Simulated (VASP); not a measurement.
# LiF in VASP: relaxation of the atoms with PBE+D3(BJ)

Aim: the relaxation of the atoms of LiF with PBE+D3(BJ).

All numbers are computed with VASP 6.6.1; they aren't measurements. Logs are shortened: lines on timing, memory, paths and dates and some standing lists are left out, and cuts for length are marked.

**1. The cell of the first run**

The cell holds a slab with vacuum, 32 atoms: a = 5.657 Å, b = 5.657 Å, c = 22.001 Å, α = 90.00°, β = 90.00°, γ = 90.00°.

**2. Relaxation of the atoms, PBE+D3(BJ)**

Contents of INCAR:

```
PREC = Accurate
ENCUT = 520
EDIFF = 1E-7
ISMEAR = 0
SIGMA = 0.05
LREAL = Auto
LASPH = True
NELM = 100
ALGO = Normal
ISIF = 2
LWAVE = False
LCHARG = False
LDIPOL = True
IDIPOL = 3
DIPOL = 0.5 0.5 0.500
GGA = PE
IVDW = 12
IBRION = 2
NSW = 90
EDIFFG = -0.03
KPAR = 2
```

Contents of KPOINTS:

```
regular mesh
0
Gamma
  3 3 1
```

Contents of POSCAR:

```
LiF
1.0
    5.6574267954      0.0000000000      0.0000000000
    0.0000000000      5.6574267954      0.0000000000
    0.0000000000      0.0000000000     22.0006072766
Li F
16 16
Selective dynamics
Direct
    0.2500000000      0.2500000000      0.3636263263  F F F
    0.2500000000      0.7500000000      0.3636263263  F F F
    0.7500000000      0.2500000000      0.3636263263  F F F
    0.7500000000      0.7500000000      0.3636263263  F F F
    0.5000000000      0.5000000000      0.4545421088  F F F
    0.5000000000      0.0000000000      0.4545421088  F F F
    0.0000000000      0.5000000000      0.4545421088  F F F
    0.0000000000      0.0000000000      0.4545421088  F F F
    0.7500000000      0.7500000000      0.5454578912  T T T
    0.7500000000      0.2500000000      0.5454578912  T T T
    0.2500000000      0.7500000000      0.5454578912  T T T
    0.2500000000      0.2500000000      0.5454578912  T T T
    0.0000000000      0.0000000000      0.6363736737  T T T
    0.0000000000      0.5000000000      0.6363736737  T T T
    0.5000000000      0.0000000000      0.6363736737  T T T
    0.5000000000      0.5000000000      0.6363736737  T T T
    0.5000000000      0.5000000000      0.3636263263  F F F
    0.5000000000      0.0000000000      0.3636263263  F F F
    0.0000000000      0.5000000000      0.3636263263  F F F
    0.0000000000      0.0000000000      0.3636263263  F F F
    0.7500000000      0.7500000000      0.4545421088  F F F
    0.7500000000      0.2500000000      0.4545421088  F F F
    0.2500000000      0.7500000000      0.4545421088  F F F
    0.2500000000      0.2500000000      0.4545421088  F F F
    0.0000000000      0.0000000000      0.5454578912  T T T
    0.0000000000      0.5000000000      0.5454578912  T T T
    0.5000000000      0.0000000000      0.5454578912  T T T
    0.5000000000      0.5000000000      0.5454578912  T T T
    0.2500000000      0.2500000000      0.6363736737  T T T
    0.2500000000      0.7500000000      0.6363736737  T T T
    0.7500000000      0.2500000000      0.6363736737  T T T
    0.7500000000      0.7500000000      0.6363736737  T T T
```

Potentials or basis: VASP PAW PBE potentials, release 64 (Li_sv, F).

Run with:

```bash
$ cat potpaw_PBE.64/Li_sv/POTCAR potpaw_PBE.64/F/POTCAR > POTCAR
$ mpirun -np 2 vasp_std > vasp.out
```

OUTCAR:

```text
PREC = Accurate
   ENCUT = 520
   EDIFF = 1E-7
   ISMEAR = 0
   LREAL = Auto
   LASPH = True
   NELM = 100
   ISIF = 2
   GGA = PE
   IVDW = 12
   IBRION = 2
   NSW = 90
   EDIFFG = -0.03
 IVDW          = 12

 ion  position               nearest neighbor table
   1  0.250  0.250  0.364-  17 2.00  18 2.00  19 2.00  20 2.00  24 2.00
   2  0.250  0.750  0.364-  17 2.00  18 2.00  19 2.00  20 2.00  23 2.00
   3  0.750  0.250  0.364-  17 2.00  18 2.00  19 2.00  20 2.00  22 2.00
   4  0.750  0.750  0.364-  17 2.00  18 2.00  19 2.00  20 2.00  21 2.00
   5  0.500  0.500  0.455-  28 2.00  22 2.00  23 2.00  24 2.00  21 2.00  17 2.00
   6  0.500  0.000  0.455-  27 2.00  22 2.00  23 2.00  24 2.00  21 2.00  18 2.00
   7  0.000  0.500  0.455-  26 2.00  22 2.00  23 2.00  24 2.00  21 2.00  19 2.00
   8  0.000  0.000  0.455-  25 2.00  22 2.00  23 2.00  24 2.00  21 2.00  20 2.00
   9  0.750  0.750  0.545-  21 2.00  25 2.00  26 2.00  27 2.00  28 2.00  32 2.00
  10  0.750  0.250  0.545-  22 2.00  25 2.00  26 2.00  27 2.00  28 2.00  31 2.00
  11  0.250  0.750  0.545-  23 2.00  25 2.00  26 2.00  27 2.00  28 2.00  30 2.00
  12  0.250  0.250  0.545-  24 2.00  25 2.00  26 2.00  27 2.00  28 2.00  29 2.00
  13  0.000  0.000  0.636-  29 2.00  30 2.00  31 2.00  32 2.00  25 2.00
  14  0.000  0.500  0.636-  29 2.00  30 2.00  31 2.00  32 2.00  26 2.00
  15  0.500  0.000  0.636-  29 2.00  30 2.00  31 2.00  32 2.00  27 2.00
  16  0.500  0.500  0.636-  29 2.00  30 2.00  31 2.00  32 2.00  28 2.00
  17  0.500  0.500  0.364-   1 2.00   2 2.00   3 2.00   4 2.00   5 2.00
[... 22 lines left out ...]
 A1 = (   5.6574267954,   0.0000000000,   0.0000000000)
 A2 = (   0.0000000000,   5.6574267954,   0.0000000000)
 A3 = (   0.0000000000,   0.0000000000,  22.0006072766)

Analysis of symmetry for initial positions (statically):
=====================================================================
 Subroutine PRICEL returns following result:

  LATTYP: Found a simple tetragonal cell.
 ALAT       =     2.8287133977
 C/A-ratio  =     7.7776021051
[... 12 lines left out ...]
 Subroutine GETGRP returns: Found 16 space group operations
 (whereof  8 operations were pure point group operations)
 out of a pool of 16 trial point group operations.

The static configuration has the point symmetry C_4v.
 The point group associated with its full space group is D_4h.

Analysis of symmetry for dynamics (positions and initial velocities):
=====================================================================
 Subroutine PRICEL returns following result:

  LATTYP: Found a simple tetragonal cell.
 ALAT       =     2.8287133977
 C/A-ratio  =     7.7776021051
[... 12 lines left out ...]
 Subroutine GETGRP returns: Found 16 space group operations
 (whereof  8 operations were pure point group operations)
 out of a pool of 16 trial point group operations.

The dynamic configuration has the point symmetry C_4v.
 The point group associated with its full space group is D_4h.

Analysis of constrained symmetry for selective dynamics:
[... 137 lines left out ...]
   GGA     = PE    functional components
   LHFCALC =     F    Hartree Fock is set to
   AEXX    =    0.0000 exact exchange contribution
   IVDW    =    12    specifies the selected vdW correction
   LEPSILON=     F    determine dielectric tensor
   LRPA    =     F    only Hartree local field effects (RPA)
 conjugate gradient relaxation of ions
 non-spin polarized calculation
 Gauss-broadening in eV      SIGMA  =   0.05
  energy-cutoff  :      520.00
  volume of cell :      704.16
 maximum number of plane-waves:     19021
 NGX is ok and might be reduce to    42

 dipolmoment           0.000000      0.000000     -0.000152 electrons x Angstroem

--------------------------------------- Ionic step        1  -------------------------------------------

 number of electron     159.9999778 magnetization

 Free energy of the ion-electron system (eV)
  ---------------------------------------------------
  ext. energy  EPLUGINS =         0.00000000
  ---------------------------------------------------
  free energy    TOTEN  =      -153.00629021 eV

  energy without entropy =     -153.00629021  energy(sigma->0) =     -153.00629021

------------------------ aborting loop because EDIFF is reached ----------------------------------------

 vacuum level on the upper side and lower side of the slab       (xc-potential included)        -0.071        -0.070

 Edisp (eV)   -4.33976

 E8    (eV) :    -1.6503

  FORCE on cell =-STRESS in cart. coord.  units (eV):
  Direction    XX          YY          ZZ          XY          YZ          ZX
  --------------------------------------------------------------------------------------
  -------------------------------------------------------------------------------------
  Total      -5.26937    -5.26937     0.43391     0.00000    -0.00000     0.00000
  in kB     -11.98937   -11.98937     0.98727     0.00000    -0.00000     0.00000
  external pressure =       -7.66 kB  Pullay stress =        0.00 kB
[... 333 lines left out ...]
--------------------------------------- Ionic step        6  -------------------------------------------

 number of electron     159.9999787 magnetization

 dipolmoment           0.000000      0.000000      0.123736 electrons x Angstroem

 Free energy of the ion-electron system (eV)
  ---------------------------------------------------
  ext. energy  EPLUGINS =         0.00000000
  ---------------------------------------------------
  free energy    TOTEN  =      -153.05280523 eV

  energy without entropy =     -153.05280523  energy(sigma->0) =     -153.05280523

 E-fermi :  -4.5347     XC(G=0):  -4.2049

 val. band max:       -4.9196611444   @ k =   0.0000   0.0000   0.0000
 cond. band min:       1.3217928858   @ k =   0.0000   0.0000   0.0000
 fundamental gap:      6.2414540302
 Fermi energy:        -4.5347161329

 k-point     1 :       0.0000    0.0000    0.0000
  band No.  band energies     occupation
      1     -46.3752      2.00000
      2     -46.3526      2.00000
      3     -46.3526      2.00000
      4     -46.3357      2.00000
      5     -46.0515      2.00000
      6     -46.0220      2.00000
[... 274 lines left out ...]
     91       5.2109      0.00000
     92       5.4541      0.00000
 [bands above 92 left out]

------------------------ aborting loop because EDIFF is reached ----------------------------------------

 vacuum level on the upper side and lower side of the slab       (xc-potential included)         0.329        -0.358

 Edisp (eV)   -4.34419

 E8    (eV) :    -1.6528

  FORCE on cell =-STRESS in cart. coord.  units (eV):
  Direction    XX          YY          ZZ          XY          YZ          ZX
  --------------------------------------------------------------------------------------
  -------------------------------------------------------------------------------------
  Total      -5.39515    -5.39515     0.15346     0.00000     0.00000     0.00000
  in kB     -12.27556   -12.27556     0.34916     0.00000     0.00000     0.00000
  external pressure =       -8.07 kB  Pullay stress =        0.00 kB
[... 47 lines left out ...]
  FREE ENERGIE OF THE ION-ELECTRON SYSTEM (eV)
  ---------------------------------------------------
  free  energy   TOTEN  =      -157.3969989897 eV

  energy  without entropy=     -157.3969989897  energy(sigma->0) =     -157.39699899

 reached required accuracy - stopping structural energy minimisation

 vacuum level on the upper side and lower side of the slab         2.760         2.049
```

Wall time 29 min (2 MPI ranks of Intel Xeon Platinum 8259CL at 2.50GHz (Skylake/Cascade Lake), shared host); peak memory 0.76 GiB.

What came out:

* Free energy: -157.3970 eV
* Energy gained by relaxing: 1.6 meV/atom
* Ionic steps: 6
* Band gap on the k mesh: 6.24 eV
* Dispersion energy per atom: -0.136 eV

Step by step:
| step | energy change (eV) | largest force on free atoms (eV/Å) | pressure (GPa) |
| --- | --- | --- | --- |
| 1 | 0.0000 | 0.3821 | -0.77 |
| 2 | -0.0366 | 0.2003 | -0.78 |
| 3 | -0.0492 | 0.0673 | -0.80 |
| 4 | -0.0494 | 0.0720 | -0.80 |
| 5 | -0.0508 | 0.0328 | -0.81 |
| 6 | -0.0509 | 0.0165 | -0.81 |

Final structure:
```
Li F
1.0
     5.65743    0.00000    0.00000
     0.00000    5.65743    0.00000
     0.00000    0.00000   22.00061
Li F
16 16
Direct
  0.25000 0.25000 0.36363
  0.25000 0.75000 0.36363
  0.75000 0.25000 0.36363
  0.75000 0.75000 0.36363
  0.50000 0.50000 0.45454
  0.50000 0.00000 0.45454
  0.00000 0.50000 0.45454
  0.00000 0.00000 0.45454
  0.75000 0.75000 0.54560
  0.75000 0.25000 0.54560
  0.25000 0.75000 0.54560
  0.25000 0.25000 0.54560
  0.00000 0.00000 0.63495
  0.00000 0.50000 0.63495
  0.50000 0.00000 0.63495
  0.50000 0.50000 0.63495
  0.50000 0.50000 0.36363
  0.50000 0.00000 0.36363
  0.00000 0.50000 0.36363
  0.00000 0.00000 0.36363
  0.75000 0.75000 0.45454
  0.75000 0.25000 0.45454
  0.25000 0.75000 0.45454
  0.25000 0.25000 0.45454
  0.00000 0.00000 0.54528
  0.00000 0.50000 0.54528
  0.50000 0.00000 0.54528
  0.50000 0.50000 0.54528
  0.25000 0.25000 0.63818
  0.25000 0.75000 0.63818
  0.75000 0.25000 0.63818
  0.75000 0.75000 0.63818
```

Caveat: the cutoff is under 1.25 times the usual one of these potentials, so pressure, stress and relaxed cells hold a basis-set (Pulay) error.
